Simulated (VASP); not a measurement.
Input of a VASP 6.6.1 run:

The input INCAR:

```
SYSTEM = TiAl4
PREC = Accurate
ENCUT = 520
EDIFF = 1E-7
ISMEAR = 0
SIGMA = 0.1
LREAL = .False.
LASPH = .True.
NELM = 80
ALGO = Normal
ISIF = 2
LWAVE = .False.
LCHARG = .False.
LDIPOL = .True.
IDIPOL = 3
DIPOL = 0.5 0.5 0.291
GGA = PE
NBANDS = 20
```

Contents of KPOINTS:

```
regular mesh
0
Gamma
  12 12 1
  0 0 0
```

File POSCAR:

```
TiAl4
1.0
    4.4111777359     -0.0000000030      0.0000000000
   -2.2055888654      3.8201919814      0.0000000000
    0.0000000000      0.0000000000     32.6493366400
Ti Al
1 4
Direct
    0.0000000000      0.0000000000      0.2909706897
    0.3333333333      0.6666666667      0.2485569701
    0.6666666667      0.3333333333      0.2485569701
    0.3333333333      0.6666666667      0.3333844093
    0.6666666667      0.3333333333      0.3333844093
```

Potentials or basis: VASP PAW PBE potentials, release 64 (Ti_sv, Al).

Command:

```console
$ cat potpaw_PBE.64/Ti_sv/POTCAR potpaw_PBE.64/Al/POTCAR > POTCAR
$ mpirun -np 1 vasp_std > vasp.out
```

Q: Estimate the band gap on the k mesh.

A: Zero (band 12 reaches -1.44 eV, above the bottom of band 13 at -2.05 eV).

The PBE single point behind this (5 atoms in its input) took 8.6 min of wall time on one MPI rank of Intel Xeon Platinum 8259CL (Skylake/Cascade Lake). The host was shared with other jobs.
